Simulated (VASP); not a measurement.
# NbP (I4_1md) in VASP: a series of runs

Runs on NbP. Level: PBE. Tasks: single point.

All numbers are computed with VASP 6.6.1; they aren't measurements. Logs are shortened: lines on timing, memory, paths and dates and some standing lists are left out, and cuts for length are marked.

### 1 The cell of the first run

The structure is tetragonal, space group I4_1md (No. 109). Conventional cell: a = 3.381 Å, b = 3.381 Å, c = 11.329 Å, α = 90.00°, β = 90.00°, γ = 90.00°. Nb (site symmetry 2mm) has 6 P at 2.55 to 2.56 Å and 8 Nb at 3.30 to 3.38 Å within 3.4 Å. P (site symmetry 2mm) has 6 Nb at 2.55 to 2.56 Å and 8 P at 3.30 to 3.38 Å within 3.4 Å.

### 2 Single point, PBE (biaxial strain in the a-b plane: +1.0 %, then relaxed in part)

INCAR reads:

```
  ALGO = Normal
  EDIFF = 1E-6
  ENCUT = 520
  GGA = PE
  ISIF = 2
  ISMEAR = 0
  LASPH = T
  LCHARG = T
  LELF = T
  LREAL = F
  LVHAR = T
  LWAVE = F
  NBANDS = 46
  NELM = 100
  PREC = Accurate
  SIGMA = 0.1
```

KPOINTS reads:

```
k-points
0
Gamma
  10 10 4
```

POSCAR reads:

```
NbP
1.0
    3.3805173138      0.0000000000      0.0000000000
    0.0000000000      3.3805173138      0.0000000000
    0.0000000000      0.0000000000     11.3288288968
Nb P
4 4
Direct
    0.5000000000      0.5000000000      0.0004177187
    0.0000000000      0.5000000000      0.7504177187
    0.0000000000      0.0000000000      0.5004177187
    0.5000000000      0.0000000000      0.2504177187
    0.0000000000      0.0000000000      0.0822108563
    0.5000000000      0.0000000000      0.8322108563
    0.5000000000      0.5000000000      0.5822108563
    0.0000000000      0.5000000000      0.3322108563
```

Potentials or basis: VASP PAW PBE potentials, release 64 (Nb_sv, P).

Launch:

```console
cat potpaw_PBE.64/Nb_sv/POTCAR potpaw_PBE.64/P/POTCAR > POTCAR
mpirun -np 1 vasp_std > vasp.out
```

OUTCAR:

```text
EDIFF = 1E-6
   ENCUT = 520
   GGA = PE
   ISIF = 2
   ISMEAR = 0
   LASPH = T
   LREAL = F
   NELM = 100
   PREC = Accurate

 ion  position               nearest neighbor table
   1  0.500  0.500  0.000-   6 2.55   6 2.55   5 2.56   5 2.56   5 2.56   5 2.56
   2  0.000  0.500  0.750-   7 2.55   7 2.55   6 2.56   6 2.56   6 2.56   6 2.56
   3  0.000  0.000  0.500-   8 2.55   8 2.55   7 2.56   7 2.56   7 2.56   7 2.56
   4  0.500  0.000  0.250-   5 2.55   5 2.55   8 2.56   8 2.56   8 2.56   8 2.56
   5  0.000  0.000  0.082-   4 2.55   4 2.55   1 2.56   1 2.56   1 2.56   1 2.56
   6  0.500  0.000  0.832-   1 2.55   1 2.55   2 2.56   2 2.56   2 2.56   2 2.56
   7  0.500  0.500  0.582-   2 2.55   2 2.55   3 2.56   3 2.56   3 2.56   3 2.56
   8  0.000  0.500  0.332-   3 2.55   3 2.55   4 2.56   4 2.56   4 2.56   4 2.56

  LATTYP: Found a simple tetragonal cell.
 ALAT       =     3.3805173138
 C/A-ratio  =     3.3512116180

  Lattice vectors:

 A1 = (   3.3805173138,   0.0000000000,   0.0000000000)
 A2 = (   0.0000000000,   3.3805173138,   0.0000000000)
 A3 = (   0.0000000000,   0.0000000000,  11.3288288968)

Analysis of symmetry for initial positions (statically):
=====================================================================
 Subroutine PRICEL returns following result:

  LATTYP: Found a body centered tetragonal cell.
 ALAT       =     3.3805173138
 C/A-ratio  =     3.3512116180

  Lattice vectors:

 A1 = (  -1.6902586569,   1.6902586569,   5.6644144484)
 A2 = (   1.6902586569,  -1.6902586569,   5.6644144484)
 A3 = (   1.6902586569,   1.6902586569,  -5.6644144484)

   2 primitive cells build up your supercell.

 Routine SETGRP: Setting up the symmetry group for a
 simple tetragonal supercell.

 Subroutine GETGRP returns: Found  8 space group operations
 (whereof  4 operations were pure point group operations)
 out of a pool of 16 trial point group operations.

The static configuration has the point symmetry C_2v.
 The point group associated with its full space group is C_4v.

Analysis of symmetry for dynamics (positions and initial velocities):
=====================================================================
 Subroutine PRICEL returns following result:

  LATTYP: Found a body centered tetragonal cell.
 ALAT       =     3.3805173138
 C/A-ratio  =     3.3512116180

  Lattice vectors:

 A1 = (  -1.6902586569,   1.6902586569,   5.6644144484)
 A2 = (   1.6902586569,  -1.6902586569,   5.6644144484)
 A3 = (   1.6902586569,   1.6902586569,  -5.6644144484)

[... 120 lines left out ...]
   ISIF   =      2    stress and relaxation
   ISYM   =      2    0-nonsym 1-usesym 2-fastsym
   POTIM  = 0.5000    time-step for ionic-motion
   TEBEG  =    0.0;   TEEND  =   0.0 temperature during run
   PSTRESS=    0.0 pullay stress
   NELECT =      72.0000    total number of electrons
   NUPDOWN=      -1.0000    fix difference up-down
   EMIN   =  10.00;   EMAX   =-10.00  energy-range for DOS
   EFERMI =   0.00;   METHOD = LEGACY
   ISMEAR =     0;   SIGMA  =   0.10  broadening in eV -4-tet -1-fermi 0-gaus
   EFERMI_NEDOS =   21; number of points for ismear=-14 and -15
   IALGO  =     38    algorithm
   IMIX   =      4    mixing-type and parameters
     AMIX     =   0.40;   BMIX     =  1.00
     AMIX_MAG =   1.60;   BMIX_MAG =  1.00
  volume/ion in A,a.u.               =      16.18       109.21
  Fermi-wavevector in a.u.,A,eV,Ry     =   1.346279  2.544099 24.660129  1.812468
  Thomas-Fermi vector in A             =   2.474124
   LORBIT       =      0    0 simple, 1 ext, 2 COOP (PROOUT), +10 PAW based schemes
   GGA     = PE    functional components
   LHFCALC =     F    Hartree Fock is set to
   AEXX    =    0.0000 exact exchange contribution
   IVDW    =     0    specifies the selected vdW correction
   LEPSILON=     F    determine dielectric tensor
   LRPA    =     F    only Hartree local field effects (RPA)
 non-spin polarized calculation
 Gauss-broadening in eV      SIGMA  =   0.10
  energy-cutoff  :      520.00
  volume of cell :      129.46
 maximum number of plane-waves:      3520
 NGX is ok and might be reduce to    28

 number of electron      71.9999991 magnetization

 Free energy of the ion-electron system (eV)
  ---------------------------------------------------
  ext. energy  EPLUGINS =         0.00000000
  ---------------------------------------------------
  free energy    TOTEN  =       -70.59600855 eV

  energy without entropy =      -70.58609902  energy(sigma->0) =      -70.59105378

 E-fermi :  10.5045     XC(G=0): -11.9674

 val. band max:       10.4938160441   @ k =   0.3000   0.0000   0.5000
 cond. band min:      10.5056847815   @ k =   0.3000   0.0000   0.5000
 fundamental gap:      0.0118687375
 Fermi energy:        10.5045053496

 k-point     1 :       0.0000    0.0000    0.0000
  band No.  band energies     occupation
      1     -44.4621      2.00000
      2     -44.4421      2.00000
      3     -44.4421      2.00000
      4     -44.4220      2.00000
      5     -20.7119      2.00000
      6     -20.5458      2.00000
[... 1165 lines left out ...]
     45      13.7291      0.00000
     46      13.8089      0.00000

 [... further k-points ...]

------------------------ aborting loop because EDIFF is reached ----------------------------------------

  FORCE on cell =-STRESS in cart. coord.  units (eV):
  Direction    XX          YY          ZZ          XY          YZ          ZX
  --------------------------------------------------------------------------------------
  -------------------------------------------------------------------------------------
  Total       -3.2118483     -3.2118483     -0.2855177      0.0000000      0.0000000      0.0000000
  in kB      -39.7479070    -39.7479070     -3.5333962      0.0000000      0.0000000      0.0000000
  external PRESSURE =     -27.6764034 kB  Pullay stress =       0.0000000 kB

 VOLUME and BASIS-vectors are now :
 -----------------------------------------------------------------------------
  energy-cutoff  :      520.00
  volume of cell :      129.46
      direct lattice vectors                 reciprocal lattice vectors
     3.380517314  0.000000000  0.000000000     0.295812714  0.000000000  0.000000000
     0.000000000  3.380517314  0.000000000     0.000000000  0.295812714  0.000000000
     0.000000000  0.000000000 11.328828897     0.000000000  0.000000000  0.088270377

 POSITION                                       TOTAL-FORCE (eV/Angst)
 -----------------------------------------------------------------------------------
      1.69026      1.69026      0.00473        -0.000000      0.000000     -0.002249
      0.00000      1.69026      8.50135        -0.000000     -0.000000     -0.002249
      0.00000      0.00000      5.66915        -0.000000     -0.000000     -0.002249
      1.69026      0.00000      2.83694         0.000000     -0.000000     -0.002249
      0.00000      0.00000      0.93135        -0.000000     -0.000000      0.002249
      1.69026      0.00000      9.42797        -0.000000     -0.000000      0.002249
      1.69026      1.69026      6.59577        -0.000000     -0.000000      0.002249
      0.00000      1.69026      3.76356        -0.000000     -0.000000      0.002249
 -----------------------------------------------------------------------------------
    total drift:                                0.000000     -0.000000      0.000419

  FREE ENERGIE OF THE ION-ELECTRON SYSTEM (eV)
  ---------------------------------------------------
  free  energy   TOTEN  =       -70.5960085512 eV

  energy  without entropy=      -70.5860990164  energy(sigma->0) =      -70.59105378
```

stdout:

```text
POSCAR found type information on POSCAR NbP
 POSCAR found :  2 types and       8 ions
 scaLAPACK will be used
 LDA part: xc-table for (Slater+PW92), standard interpolation
 POSCAR, INCAR and KPOINTS ok, starting setup
 FFT: planning ... GRIDC
 FFT: planning ... GRID_SOFT
 FFT: planning ... GRID
 WAVECAR not read
 entering main loop
```

Run time: 4.6 min. Hardware: 1 thread of Intel Xeon 6975P-C (Granite Rapids), shared host; peak memory 0.41 GiB.

Results:

```yaml
Free_energy: -70.5960 eV
Pressure: -2.8 GPa
Band_gap_on_the_k_mesh: zero (bands 36 and 37 overlap by 0.04 eV)
```

Forces in eV/Å, atoms in the order of the input:
```
Nb   0.000  0.000 -0.002
Nb   0.000  0.000 -0.002
Nb   0.000  0.000 -0.002
Nb   0.000  0.000 -0.002
P    0.000  0.000  0.002
P    0.000  0.000  0.002
P    0.000  0.000  0.002
P    0.000  0.000  0.002
```

Levels at points of the mesh, in eV from the Fermi level:
```
           k point  band 34  band 35  band 36  band 37  band 38  band 39
(0.00, 0.00, 0.00)    -1.39    -0.64    -0.64     0.71     1.09     1.09
(0.50, 0.00, 0.00)    -1.41    -0.10    -0.10     0.05     0.05     1.50
(0.50, 0.50, 0.00)    -0.48    -0.48    -0.48     2.83     2.83     2.83
(0.00, 0.00, 0.50)    -0.99    -0.99    -0.99     0.81     0.81     1.39
(0.50, 0.00, 0.50)    -1.42    -0.03    -0.03     0.03     0.03     1.29
(0.50, 0.50, 0.50)    -0.47    -0.47    -0.47     2.84     2.84     2.84
```

Caveat: the cell differs from its parent crystal (biaxial strain in the a-b plane: +1.0 %, then relaxed in part).

### 3 Single point, PBE (biaxial strain in the a-b plane: +1.0 %)

INCAR reads:

```
PREC = Accurate
ENCUT = 520
EDIFF = 1E-6
ISMEAR = 0
SIGMA = 0.1
LREAL = F
LASPH = T
NELM = 100
ALGO = Normal
ISIF = 2
LWAVE = F
LCHARG = F
GGA = PE
NBANDS = 46
```

KPOINTS reads:

```
Automatic mesh
0
Gamma
  10 10 4
```

POSCAR reads:

```
NbP
1.0
    3.3805173138      0.0000000000      0.0000000000
    0.0000000000      3.3805173138      0.0000000000
    0.0000000000      0.0000000000     11.3593966773
Nb P
4 4
Direct
    0.5000000000      0.5000000000      0.0000346828
    0.0000000000      0.5000000000      0.7500346828
    0.0000000000      0.0000000000      0.5000346828
    0.5000000000      0.0000000000      0.2500346828
    0.0000000000      0.0000000000      0.0825938922
    0.5000000000      0.0000000000      0.8325938922
    0.5000000000      0.5000000000      0.5825938922
    0.0000000000      0.5000000000      0.3325938922
```

Potentials or basis: VASP PAW PBE potentials, release 64 (Nb_sv, P).

Launch:

```console
cat potpaw_PBE.64/Nb_sv/POTCAR potpaw_PBE.64/P/POTCAR > POTCAR
mpirun -np 1 vasp_std > vasp.out
```

Wall time 3.8 min (1 thread of Intel Xeon 6975P-C (Granite Rapids), shared host); peak memory 0.41 GiB.

Results (log left out):

- Free energy: -70.5936 eV
- Pressure: -3.2 GPa
- Largest force: 0.076 eV/Å
- Band gap on the k mesh: zero (bands 36 and 37 overlap by 0.05 eV)

Forces in eV/Å, atoms in the order of the input:
```
Nb   0.000  0.000  0.076
Nb   0.000  0.000  0.076
Nb   0.000  0.000  0.076
Nb   0.000  0.000  0.076
P    0.000  0.000 -0.076
P    0.000  0.000 -0.076
P    0.000  0.000 -0.076
P    0.000  0.000 -0.076
```

Stress tensor (GPa, compression positive):
```
-4.35  0.00  0.00
 0.00 -4.35  0.00
 0.00  0.00 -0.81
```

Levels at points of the mesh, in eV from the Fermi level:
```
           k point  band 32  band 33  band 34  band 35  band 36  band 37  band 38  band 39  band 40  band 41
(0.00, 0.00, 0.00)    -1.58    -1.39    -1.39    -0.63    -0.63     0.73     1.11     1.11     1.54     2.30
(0.50, 0.00, 0.00)    -1.92    -1.43    -1.43    -0.09    -0.09     0.04     0.04     1.49     1.49     2.41
(0.50, 0.50, 0.00)    -2.77    -0.47    -0.47    -0.47    -0.47     2.83     2.83     2.83     2.83     3.01
(0.00, 0.00, 0.50)    -1.96    -0.98    -0.98    -0.98    -0.98     0.83     0.83     1.41     1.41     2.64
(0.50, 0.00, 0.50)    -1.83    -1.43    -1.43    -0.04    -0.04     0.04     0.04     1.28     1.28     2.44
(0.50, 0.50, 0.50)    -2.81    -0.46    -0.46    -0.46    -0.46     2.84     2.84     2.84     2.84     2.99
```

Caveat: the cell differs from its parent crystal (biaxial strain in the a-b plane: +1.0 %); the cell stands under tension.
